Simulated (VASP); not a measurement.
# As (Cmce) in VASP: relaxation of cell and atoms with PBEsol+D3(BJ)

Aim: the relaxation of cell and atoms of As with PBEsol+D3(BJ).

Program: VASP 6.6.1. These are calculated values, not measurements. Logs are shortened: lines on timing, memory, paths and dates and some standing lists are left out, and cuts for length are marked.

### 1 The cell of the first run

It takes space group Cmce (No. 64, orthorhombic). The conventional cell has a = 3.762 Å, b = 10.551 Å, c = 4.038 Å, α = 90.00°, β = 90.00°, γ = 90.00°. Within 3.2 Å of As (site symmetry m) lie 5 As at 2.46 to 3.04 Å.

### 2 Relaxation of cell and atoms, PBEsol+D3(BJ)

INCAR reads:

```
SYSTEM = As
ALGO = Normal ; EDIFF = 1E-7
EDIFFG = -0.002 ; ENCUT = 500
GGA = PS ; GGA_COMPAT = .False.
IBRION = 2 ; ISIF = 3
ISMEAR = 0 ; IVDW = 12
LASPH = .True. ; LCHARG = .False.
LREAL = .False. ; LWAVE = .False.
NELM = 120 ; NELMIN = 4
NSW = 100 ; PREC = Accurate
SIGMA = 0.01
```

KPOINTS reads:

```
k-points
0
Gamma
  10 10 10
  0 0 0
```

POSCAR reads:

```
As
1.0
    1.8808548662     -5.2753311015      0.0000000000
    1.8808548662      5.2753311015      0.0000000000
    0.0000000000      0.0000000000      4.0379203252
As
4
Direct
    0.3848492735      0.6151507265      0.9543401605
    0.6151507265      0.3848492735      0.0456598395
    0.1151507265      0.8848492735      0.4543401605
    0.8848492735      0.1151507265      0.5456598395
```

Potentials or basis: VASP PAW PBE potentials, release 64 (As).

The run is started by

```sh
> cat potpaw_PBE.64/As/POTCAR > POTCAR
> mpirun -np 1 vasp_std > vasp.out
```

OUTCAR:

```text
SYSTEM = As
   EDIFF = 1E-7
   EDIFFG = -0.002
   ENCUT = 500
   GGA = PS
   IBRION = 2
   ISIF = 3
   ISMEAR = 0
   IVDW = 12
   LASPH = .True.
   LREAL = .False.
   NELM = 120
   NELMIN = 4
   NSW = 100
   PREC = Accurate
 IVDW          = 12

 ion  position               nearest neighbor table
   1  0.385  0.615  0.954-   2 2.46   4 2.50   4 2.50
   2  0.615  0.385  0.046-   1 2.46   3 2.50   3 2.50
   3  0.115  0.885  0.454-   4 2.46   2 2.50   2 2.50
   4  0.885  0.115  0.546-   3 2.46   1 2.50   1 2.50

  LATTYP: Found a base centered orthorhombic cell.
 ALAT       =     3.7617097324
 B/A-ratio  =     2.8047518159
 C/A-ratio  =     1.0734268757

  Lattice vectors:

 A1 = (   1.8808548662,  -5.2753311015,   0.0000000000)
 A2 = (   1.8808548662,   5.2753311015,   0.0000000000)
 A3 = (   0.0000000000,   0.0000000000,   4.0379203252)

Analysis of symmetry for initial positions (statically):
=====================================================================
 Subroutine PRICEL returns:
 Original cell was already a primitive cell.

 Routine SETGRP: Setting up the symmetry group for a
 base centered orthorhombic supercell.

 Subroutine GETGRP returns: Found  8 space group operations
 (whereof  4 operations were pure point group operations)
 out of a pool of  8 trial point group operations.

The static configuration has the point symmetry C_2h.
 The point group associated with its full space group is D_2h.

Analysis of symmetry for dynamics (positions and initial velocities):
=====================================================================
 Subroutine PRICEL returns:
 Original cell was already a primitive cell.

 Routine SETGRP: Setting up the symmetry group for a
 base centered orthorhombic supercell.

 Subroutine GETGRP returns: Found  8 space group operations
 (whereof  4 operations were pure point group operations)
 out of a pool of  8 trial point group operations.

The dynamic configuration has the point symmetry C_2h.
 The point group associated with its full space group is D_2h.

 Subroutine INISYM returns: Found  8 space group operations
 (whereof  4 operations are pure point group operations),
 and found     1 'primitive' translations

----------------------------------------------------------------------------------------

                                     Primitive cell

  volume of cell :      80.1296

  direct lattice vectors                    reciprocal lattice vectors
     1.880854866 -5.275331101  0.000000000     0.265836567 -0.094780781  0.000000000
     1.880854866  5.275331101  0.000000000     0.265836567  0.094780781  0.000000000
     0.000000000  0.000000000  4.037920325     0.000000000  0.000000000  0.247652237

  length of vectors
     5.600601151  5.600601151  4.037920325     0.282227703  0.282227703  0.247652237

  position of ions in fractional coordinates (direct lattice)
     0.384849274  0.615150726  0.954340161
     0.615150726  0.384849274  0.045659839
     0.115150726  0.884849274  0.454340161
     0.884849274  0.115150726  0.545659839

  ion indices of the primitive-cell ions
   primitive index   ion index
                 1           1
                 2           2
                 3           3
                 4           4

----------------------------------------------------------------------------------------

 KPOINTS: k-points

Automatic generation of k-mesh.
 Grid dimensions read from file:
 generate k-points for:   10   10   10

 Generating k-lattice:

  Cartesian coordinates                     Fractional coordinates (reciprocal lattice)
     0.026583657 -0.009478078  0.000000000     0.100000000  0.000000000  0.000000000
     0.026583657  0.009478078  0.000000000     0.000000000  0.100000000  0.000000000
     0.000000000  0.000000000  0.024765224     0.000000000  0.000000000  0.100000000

  Length of vectors
     0.028222770  0.028222770  0.024765224

  Shift w.r.t. Gamma in fractional coordinates (k-lattice)
     0.000000000  0.000000000  0.000000000

 Subroutine IBZKPT returns following result:
 ===========================================

 Found    186 irreducible k-points:

 Following reciprocal coordinates:
            Coordinates               Weight
  0.000000  0.000000  0.000000      1.000000
  0.100000 -0.000000  0.000000      4.000000
  0.200000 -0.000000  0.000000      4.000000
  0.300000 -0.000000  0.000000      4.000000
  0.400000 -0.000000  0.000000      4.000000
  0.500000  0.000000  0.000000      2.000000
[... 16 lines left out ...]
  0.300000  0.300000  0.000000      2.000000
  0.400000  0.300000  0.000000      4.000000
 [... further k-points ...]
   k-points           NKPTS =    186   k-points in BZ     NKDIM =    186   number of bands    NBANDS=     14
   number of dos      NEDOS =    301   number of ions     NIONS =      4
   total plane-waves  NPLWV =  52920
   dimension x,y,z NGX =    42 NGY =   42 NGZ =   30
   dimension x,y,z NGXF=    84 NGYF=   84 NGZF=   60
   ions per type =               4
   NGX,Y,Z   is equivalent  to a cutoff of  12.47, 12.47, 12.35 a.u.
   NGXF,Y,Z  is equivalent  to a cutoff of  24.93, 24.93, 24.70 a.u.
 SYSTEM =  As
   PREC   = accura    normal or accurate (medium, high low for compatibility)
   ISTART =      0    job   : 0-new  1-cont  2-samecut
   ICHARG =      2    charge: 1-file 2-atom 10-const
   ISPIN  =      1    spin polarized calculation?
   LNONCOLLINEAR =      F non collinear calculations
   LSORBIT =      F    spin-orbit coupling
   LASPH  =      T    aspherical Exc in radial PAW
   ENCUT  =  500.0 eV  36.75 Ry    6.06 a.u.  10.21 10.21  7.36*2*pi/ulx,y,z
   NELM   =    120;   NELMIN=  4; NELMDL= -5     # of ELM steps
   EDIFF  = 0.1E-06   stopping-criterion for ELM
   LREAL  =      F    real-space projection
   EDIFFG = -.2E-02   stopping-criterion for IOM
   NSW    =    100    number of steps for IOM
   IBRION =      2    ionic relax: 0-MD 1-quasi-New 2-CG
   NFREE  =      1    steps in history (QN), initial steepest desc. (CG)
   ISIF   =      3    stress and relaxation
   ISYM   =      2    0-nonsym 1-usesym 2-fastsym
   POTIM  = 0.5000    time-step for ionic-motion
   TEBEG  =    0.0;   TEEND  =   0.0 temperature during run
   PSTRESS=    0.0 pullay stress
   NELECT =      20.0000    total number of electrons
   NUPDOWN=      -1.0000    fix difference up-down
   EMIN   =  10.00;   EMAX   =-10.00  energy-range for DOS
   EFERMI =   0.00;   METHOD = LEGACY
   ISMEAR =     0;   SIGMA  =   0.01  broadening in eV -4-tet -1-fermi 0-gaus
   EFERMI_NEDOS =   21; number of points for ismear=-14 and -15
   IALGO  =     38    algorithm
   IMIX   =      4    mixing-type and parameters
     AMIX     =   0.40;   BMIX     =  1.00
     AMIX_MAG =   1.60;   BMIX_MAG =  1.00
  volume/ion in A,a.u.               =      20.03       135.19
  Fermi-wavevector in a.u.,A,eV,Ry     =   1.030751  1.947838 14.455487  1.062448
  Thomas-Fermi vector in A             =   2.164865
   LORBIT       =      0    0 simple, 1 ext, 2 COOP (PROOUT), +10 PAW based schemes
   GGA     = PS    functional components
   LHFCALC =     F    Hartree Fock is set to
   AEXX    =    0.0000 exact exchange contribution
   IVDW    =    12    specifies the selected vdW correction
   LEPSILON=     F    determine dielectric tensor
   LRPA    =     F    only Hartree local field effects (RPA)
 conjugate gradient relaxation of ions
 non-spin polarized calculation
 Gauss-broadening in eV      SIGMA  =   0.01
  energy-cutoff  :      500.00
  volume of cell :       80.13
 maximum number of plane-waves:      2058
 NGX is ok and might be reduce to    42

--------------------------------------- Ionic step        1  -------------------------------------------

 number of electron      19.9999999 magnetization

 Free energy of the ion-electron system (eV)
  ---------------------------------------------------
  ext. energy  EPLUGINS =         0.00000000
  ---------------------------------------------------
  free energy    TOTEN  =       -20.18385148 eV

  energy without entropy =      -20.18384000  energy(sigma->0) =      -20.18384574

------------------------ aborting loop because EDIFF is reached ----------------------------------------

 Edisp (eV)   -1.57785

 E8    (eV) :    -1.0130

  FORCE on cell =-STRESS in cart. coord.  units (eV):
  Direction    XX          YY          ZZ          XY          YZ          ZX
  --------------------------------------------------------------------------------------
  -------------------------------------------------------------------------------------
  Total      -0.06098     0.39035     0.38289     0.00000     0.00000     0.00000
  in kB      -1.21930     7.80491     7.65574     0.00000     0.00000     0.00000
  external pressure =        4.75 kB  Pullay stress =        0.00 kB
[... 103 lines left out ...]
  FREE ENERGIE OF THE ION-ELECTRON SYSTEM (eV)
  ---------------------------------------------------
  free  energy   TOTEN  =       -21.7637597093 eV

  energy  without entropy=      -21.7637483738  energy(sigma->0) =      -21.76375404

[... ionic steps 4 to 10 ...]

--------------------------------------- Ionic step       11  -------------------------------------------

 number of electron      20.0000000 magnetization

------------------------ aborting loop because EDIFF is reached ----------------------------------------

 Edisp (eV)   -1.56998

 E8    (eV) :    -1.0080
[... 73 lines left out ...]
  energy  without entropy=      -21.7654888028  energy(sigma->0) =      -21.76550146

--------------------------------------- Ionic step       13  -------------------------------------------

 number of electron      20.0000000 magnetization

 Free energy of the ion-electron system (eV)
  ---------------------------------------------------
  ext. energy  EPLUGINS =         0.00000000
  ---------------------------------------------------
  free energy    TOTEN  =       -20.19590457 eV

  energy without entropy =      -20.19587741  energy(sigma->0) =      -20.19589099

 E-fermi :   5.5819     XC(G=0): -10.4411

 val. band max:        5.5713746061   @ k =   0.5000   0.5000   0.1000
 cond. band min:       5.5853869954   @ k =  -0.3000   0.3000   0.3000
 fundamental gap:      0.0140123894
 Fermi energy:         5.5819174628

 k-point     1 :       0.0000    0.0000    0.0000
  band No.  band energies     occupation
      1      -9.5117      2.00000
      2      -6.2019      2.00000
      3      -3.2095      2.00000
      4      -0.9859      2.00000
      5       0.0393      2.00000
      6       1.2103      2.00000
      7       2.1208      2.00000
      8       3.0303      2.00000
      9       3.7541      2.00000
     10       4.9062      2.00000
     11       7.7764      0.00000
     12       8.3432      0.00000
     13       8.6243      0.00000
     14       9.7482      0.00000
[... 375 lines left out ...]
 k-point    24 :       0.4000    0.3000    0.0000
  band No.  band energies     occupation
      1      -8.1040      2.00000
      2      -6.6308      2.00000
      3      -5.1623      2.00000
      4      -2.0034      2.00000
      5       1.7783      2.00000
      6       2.0895      2.00000
      7       2.5429      2.00000
      8       3.4087      2.00000
      9       4.1522      2.00000
     10       4.1786      2.00000
     11       5.8549      0.00000
     12       6.4094      0.00000
     13       7.0529      0.00000
     14       9.1717      0.00000

 [... further k-points ...]

------------------------ aborting loop because EDIFF is reached ----------------------------------------

 Edisp (eV)   -1.56961

 E8    (eV) :    -1.0077

  FORCE on cell =-STRESS in cart. coord.  units (eV):
  Direction    XX          YY          ZZ          XY          YZ          ZX
  --------------------------------------------------------------------------------------
  -------------------------------------------------------------------------------------
  Total       0.00670     0.00271     0.00720     0.00000    -0.00000     0.00000
  in kB       0.13334     0.05386     0.14326     0.00000    -0.00000     0.00000
  external pressure =        0.11 kB  Pullay stress =        0.00 kB
[... 19 lines left out ...]
  FREE ENERGIE OF THE ION-ELECTRON SYSTEM (eV)
  ---------------------------------------------------
  free  energy   TOTEN  =       -21.7655173862 eV

  energy  without entropy=      -21.7654902249  energy(sigma->0) =      -21.76550381

 reached required accuracy - stopping structural energy minimisation
```

Wall time 28 min (1 thread of Oxide Virtual Turin-like, shared host); peak memory 0.31 GiB.

Results:

| Quantity | Value |
| --- | --- |
| Free energy | -21.7655 eV |
| Relaxed volume | 20.14 Å³/atom |
| Relaxed cell | a = 5.595 Å, b = 5.595 Å, c = 4.085 Å, α = 90.00°, β = 90.00°, γ = 140.95° |
| Space group after relaxing (to 0.1 Å) | Cmce (No. 64) |
| Energy gained by relaxing | 1.0 meV/atom |
| Ionic steps | 13 |
| Pressure after relaxing | 0.0 GPa |
| Band gap on the k mesh | zero (bands 10 and 11 overlap by 0.55 eV) |
| Dispersion energy per atom | -0.392 eV |

Step by step:
```csv
step,energy change (eV),largest force (eV/Å),pressure (GPa),volume (Å³)
1,0.0000,0.1217,0.47,80.13
2,-0.0014,0.0582,-0.52,80.82
3,-0.0021,0.0168,-0.17,80.57
4,-0.0030,0.0237,-0.07,80.47
5,-0.0035,0.0320,0.05,80.35
6,-0.0035,0.0329,0.06,80.34
7,-0.0037,0.0158,0.03,80.41
8,-0.0038,0.0169,0.02,80.47
9,-0.0038,0.0061,0.01,80.56
10,-0.0038,0.0051,0.01,80.51
11,-0.0038,0.0037,0.00,80.54
12,-0.0038,0.0038,-0.02,80.57
13,-0.0038,0.0009,0.01,80.56
```

Final structure:
```
As
1.0
     1.86972   -5.27316    0.00000
     1.86972    5.27316    0.00000
     0.00000    0.00000    4.08523
As
4
Direct
  0.38419 0.61581 0.95306
  0.61581 0.38419 0.04694
  0.11581 0.88419 0.45306
  0.88419 0.11581 0.54694
```

Caveat: the PAW data sets were made with another functional, which shifts forces and pressure a little.
